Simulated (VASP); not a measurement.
# NbWS4 (P-3m1) in VASP: single point with PBE

Aim: the single point of NbWS4 with PBE.

Everything below comes from runs of VASP 6.6.1. Logs are shortened: lines on timing, memory, paths and dates and some standing lists are left out, and cuts for length are marked.

**1. The cell of the first run**

Symmetry: P-3m1, No. 164, trigonal system. Conventional cell: a = 3.326 Å, b = 3.326 Å, c = 12.910 Å, α = 90.00°, β = 90.00°, γ = 120.00°. Nb (site symmetry -3m) has 6 S at 2.48 Å and 6 Nb at 3.33 Å within 3.4 Å. Within 3.4 Å of W (site symmetry -3m) lie 6 S at 2.44 Å and 6 W at 3.33 Å. S (site symmetry 3m) has 3 W at 2.44 Å and 6 S at 3.33 Å within 3.4 Å. Within 3.4 Å of S (site symmetry 3m) lie 3 Nb at 2.48 Å and 6 S at 3.33 Å.

The cell was generated, and may not be a known phase.

**2. Single point, PBE**

Input file INCAR:

```
SYSTEM = NbWS4
PREC = Accurate ; ENCUT = 500
EDIFF = 1E-6 ; ISMEAR = 0
SIGMA = 0.15 ; LREAL = .FALSE.
LASPH = .TRUE. ; NELM = 120
ALGO = Normal ; ISIF = 2
LWAVE = .FALSE. ; LCHARG = .FALSE.
GGA = PE ; NBANDS = 34
GGA_COMPAT = .FALSE.
```

Input file KPOINTS:

```
regular mesh
0
G
  4 4 1
  0 0 0
```

Input file POSCAR:

```
NbWS4
1.0
    3.3258603330     -0.0000000028      0.0000000000
   -1.6629301641      2.8802795392      0.0000000000
    0.0000000000      0.0000000000     12.9104902294
Nb W S
1 1 4
Direct
    0.0000000000      0.0000000000      0.5000000000
    0.0000000000      0.0000000000      0.0000000000
    0.3333333333      0.6666666667      0.8835790291
    0.3333333333      0.6666666667      0.3783641728
    0.6666666667      0.3333333333      0.6216358272
    0.6666666667      0.3333333333      0.1164209709
```

Potentials or basis: VASP PAW PBE potentials, release 64 (Nb_sv, W_sv, S).

Command:

```bash
$ cat potpaw_PBE.64/Nb_sv/POTCAR potpaw_PBE.64/W_sv/POTCAR potpaw_PBE.64/S/POTCAR > POTCAR
$ mpirun -np 1 vasp_std > vasp.out
```

OUTCAR:

```text
SYSTEM = NbWS4
   PREC = Accurate
   ENCUT = 500
   EDIFF = 1E-6
   ISMEAR = 0
   LREAL = .FALSE.
   LASPH = .TRUE.
   NELM = 120
   ISIF = 2
   GGA = PE

 ion  position               nearest neighbor table
   1  0.000  0.000  0.500-   4 2.48   5 2.48   4 2.48   5 2.48   5 2.48   4 2.48
   2  0.000  0.000  0.000-   3 2.44   6 2.44   3 2.44   6 2.44   6 2.44   3 2.44
   3  0.333  0.667  0.884-   2 2.44   2 2.44   2 2.44
   4  0.333  0.667  0.378-   1 2.48   1 2.48   1 2.48
   5  0.667  0.333  0.622-   1 2.48   1 2.48   1 2.48
   6  0.667  0.333  0.116-   2 2.44   2 2.44   2 2.44

  LATTYP: Found a hexagonal cell.
 ALAT       =     3.3258603330
 C/A-ratio  =     3.8818497882

  Lattice vectors:

 A1 = (   3.3258603330,  -0.0000000028,   0.0000000000)
 A2 = (  -1.6629301641,   2.8802795392,   0.0000000000)
 A3 = (   0.0000000000,   0.0000000000,  12.9104902294)

Analysis of symmetry for initial positions (statically):
=====================================================================
 Subroutine PRICEL returns:
 Original cell was already a primitive cell.

 Routine SETGRP: Setting up the symmetry group for a
 hexagonal supercell.

 Subroutine GETGRP returns: Found 12 space group operations
 (whereof 12 operations were pure point group operations)
 out of a pool of 24 trial point group operations.

The static configuration has the point symmetry D_3d.

Analysis of symmetry for dynamics (positions and initial velocities):
=====================================================================
 Subroutine PRICEL returns:
 Original cell was already a primitive cell.

 Routine SETGRP: Setting up the symmetry group for a
 hexagonal supercell.

 Subroutine GETGRP returns: Found 12 space group operations
 (whereof 12 operations were pure point group operations)
 out of a pool of 24 trial point group operations.

The dynamic configuration has the point symmetry D_3d.

 Subroutine INISYM returns: Found 12 space group operations
 (whereof 12 operations are pure point group operations),
 and found     1 'primitive' translations

----------------------------------------------------------------------------------------

                                     Primitive cell

  volume of cell :     123.6748

  direct lattice vectors                    reciprocal lattice vectors
     3.325860333 -0.000000003  0.000000000     0.300674081  0.173594262  0.000000000
    -1.662930164  2.880279539  0.000000000     0.000000000  0.347188524  0.000000000
[... 75 lines left out ...]
   NSW    =      0    number of steps for IOM
   IBRION =     -1    ionic relax: 0-MD 1-quasi-New 2-CG
   NFREE  =      0    steps in history (QN), initial steepest desc. (CG)
   ISIF   =      2    stress and relaxation
   ISYM   =      2    0-nonsym 1-usesym 2-fastsym
   POTIM  = 0.5000    time-step for ionic-motion
   TEBEG  =    0.0;   TEEND  =   0.0 temperature during run
   PSTRESS=    0.0 pullay stress
   NELECT =      51.0000    total number of electrons
   NUPDOWN=      -1.0000    fix difference up-down
   EMIN   =  10.00;   EMAX   =-10.00  energy-range for DOS
   EFERMI =   0.00;   METHOD = LEGACY
   ISMEAR =     0;   SIGMA  =   0.15  broadening in eV -4-tet -1-fermi 0-gaus
   EFERMI_NEDOS =   21; number of points for ismear=-14 and -15
   IALGO  =     38    algorithm
   IMIX   =      4    mixing-type and parameters
     AMIX     =   0.40;   BMIX     =  1.00
     AMIX_MAG =   1.60;   BMIX_MAG =  1.00
  volume/ion in A,a.u.               =      20.61       139.10
  Fermi-wavevector in a.u.,A,eV,Ry     =   1.218534  2.302696 20.202282  1.484826
  Thomas-Fermi vector in A             =   2.353817
   LORBIT       =      0    0 simple, 1 ext, 2 COOP (PROOUT), +10 PAW based schemes
   GGA     = PE    functional components
   LHFCALC =     F    Hartree Fock is set to
   AEXX    =    0.0000 exact exchange contribution
   IVDW    =     0    specifies the selected vdW correction
   LEPSILON=     F    determine dielectric tensor
   LRPA    =     F    only Hartree local field effects (RPA)
 non-spin polarized calculation
 Gauss-broadening in eV      SIGMA  =   0.15
  energy-cutoff  :      500.00
  volume of cell :      123.67
 maximum number of plane-waves:      3160
   NGX = 13   NGY = 13   NGZ = 47

 number of electron      50.9999989 magnetization

 Free energy of the ion-electron system (eV)
  ---------------------------------------------------
  ext. energy  EPLUGINS =         0.00000000
  ---------------------------------------------------
  free energy    TOTEN  =       -44.28912652 eV

  energy without entropy =      -44.24689489  energy(sigma->0) =      -44.26801070

 E-fermi :   5.9421     XC(G=0): -10.0232

 val. band max:        5.9153937018   @ k =   0.2500   0.2500   0.0000
 cond. band min:       6.2756881156   @ k =   0.0000   0.0000   0.0000
 fundamental gap:      0.3602944138
 Fermi energy:         5.9420512009

 k-point     1 :       0.0000    0.0000    0.0000
  band No.  band energies     occupation
      1     -69.1526      2.00000
      2     -49.4871      2.00000
      3     -33.3442      2.00000
      4     -33.3442      2.00000
      5     -33.1782      2.00000
      6     -25.5158      2.00000
[... 137 lines left out ...]
     33      10.4326      0.00000
     34      10.9627      0.00000

------------------------ aborting loop because EDIFF is reached ----------------------------------------

  FORCE on cell =-STRESS in cart. coord.  units (eV):
  Direction    XX          YY          ZZ          XY          YZ          ZX
  --------------------------------------------------------------------------------------
  -------------------------------------------------------------------------------------
  Total       -0.5625540     -0.5625540     -0.0090277      0.0000000      0.0000000      0.0000000
  in kB       -7.2877497     -7.2877497     -0.1169512      0.0000000      0.0000000      0.0000000
  external PRESSURE =      -4.8974836 kB  Pullay stress =       0.0000000 kB

 VOLUME and BASIS-vectors are now :
 -----------------------------------------------------------------------------
  energy-cutoff  :      500.00
  volume of cell :      123.67
      direct lattice vectors                 reciprocal lattice vectors
     3.325860333 -0.000000003  0.000000000     0.300674081  0.173594262  0.000000000
    -1.662930164  2.880279539  0.000000000     0.000000000  0.347188524  0.000000000
     0.000000000  0.000000000 12.910490229     0.000000000  0.000000000  0.077456393

 POSITION                                       TOTAL-FORCE (eV/Angst)
 -----------------------------------------------------------------------------------
      0.00000      0.00000      6.45525         0.000000     -0.000000     -0.000000
      0.00000      0.00000      0.00000         0.000000     -0.000000     -0.000000
      0.00000      1.92019     11.40744        -0.000000      0.000000      0.009309
      0.00000      1.92019      4.88487        -0.000000      0.000000      0.062313
      1.66293      0.96009      8.02562         0.000000     -0.000000     -0.062313
      1.66293      0.96009      1.50305         0.000000     -0.000000     -0.009309
 -----------------------------------------------------------------------------------
    total drift:                               -0.000000     -0.000000      0.000000

  FREE ENERGIE OF THE ION-ELECTRON SYSTEM (eV)
  ---------------------------------------------------
  free  energy   TOTEN  =       -44.2891265192 eV

  energy  without entropy=      -44.2468948882  energy(sigma->0) =      -44.26801070
```

OSZICAR:

```text
N       E                     dE             d eps       ncg     rms          rms(c)
DAV:   1     0.467558183814E+03    0.46756E+03   -0.24430E+04   280   0.140E+03
DAV:   2    -0.110142028133E+02   -0.47857E+03   -0.46158E+03   350   0.438E+02
DAV:   3    -0.458512402942E+02   -0.34837E+02   -0.34010E+02   416   0.102E+02
DAV:   4    -0.478931383539E+02   -0.20419E+01   -0.20321E+01   440   0.229E+01
DAV:   5    -0.479737437007E+02   -0.80605E-01   -0.80554E-01   440   0.324E+00    0.258E+01
DAV:   6    -0.451534547427E+02    0.28203E+01   -0.16836E+01   324   0.237E+01    0.133E+01
DAV:   7    -0.460636436964E+02   -0.91019E+00   -0.25390E+01   360   0.140E+01    0.103E+01
DAV:   8    -0.444058663089E+02    0.16578E+01   -0.15789E+01   360   0.108E+01    0.458E+00
DAV:   9    -0.442932834365E+02    0.11258E+00   -0.45251E-01   352   0.464E+00    0.158E+00
DAV:  10    -0.442912322123E+02    0.20512E-02   -0.54751E-02   424   0.118E+00    0.687E-01
DAV:  11    -0.442894544692E+02    0.17777E-02   -0.90612E-03   338   0.492E-01    0.241E-01
DAV:  12    -0.442892623819E+02    0.19209E-03   -0.30562E-03   350   0.305E-01    0.175E-01
DAV:  13    -0.442890702220E+02    0.19216E-03   -0.40357E-04   376   0.142E-01    0.597E-02
DAV:  14    -0.442891365149E+02   -0.66293E-04   -0.19831E-04   400   0.811E-02    0.401E-02
DAV:  15    -0.442891246744E+02    0.11840E-04   -0.59072E-05   376   0.428E-02    0.162E-02
DAV:  16    -0.442891259171E+02   -0.12427E-05   -0.58684E-06   308   0.144E-02    0.112E-02
DAV:  17    -0.442891265192E+02   -0.60211E-06   -0.25546E-06   246   0.808E-03
   1 F= -.44289127E+02 E0= -.44268011E+02  d E =-.422316E-01
```

stdout:

```text
POSCAR found type information on POSCAR NbW S
 POSCAR found :  3 types and       6 ions
 scaLAPACK will be used
 LDA part: xc-table for (Slater+PW92), standard interpolation
 POSCAR, INCAR and KPOINTS ok, starting setup
 FFT: planning ... GRIDC
 FFT: planning ... GRID_SOFT
 FFT: planning ... GRID
 WAVECAR not read
 entering main loop
```

Wall time 22 s (1 thread of Intel Xeon 8481C, shared host); peak memory 0.23 GiB.

What came out:

```yaml
Free_energy: -44.2891 eV
Pressure: -0.5 GPa
Largest_force: 0.062 eV/Å
Band_gap_on_the_k_mesh: zero (an odd number of electrons rules out a gap without spin polarisation)
```

Forces on the atoms (eV/Å):
```
Nb   0.000  0.000  0.000
W    0.000  0.000  0.000
S    0.000  0.000  0.009
S    0.000  0.000  0.062
S    0.000  0.000 -0.062
S    0.000  0.000 -0.009
```

Levels at points of the mesh, in eV from the Fermi level:
```
           k point  band 23  band 24  band 25  band 26  band 27  band 28  band 29  band 30
(0.00, 0.00, 0.00)    -0.90    -0.90    -0.41    -0.07    -0.07     0.33     0.33     0.67
(0.50, 0.00, 0.00)    -2.14    -1.78    -1.22    -0.84     1.07     1.75     2.37     3.01
```

Caveat: the k points lie up to 0.55 Å⁻¹ apart, too coarse for converged energies and pressures of a metal; spin-orbit coupling is left out, which moves the levels of the heavy elements; this functional lacks dispersion, which binds layers or chains, so the pressure and a relaxed spacing across them are unreliable; an odd number of electrons without spin polarisation forces a metal; a magnetic or distorted state may lie lower.

The gap in the log of VASP goes by the Fermi energy; the results here count the filled bands.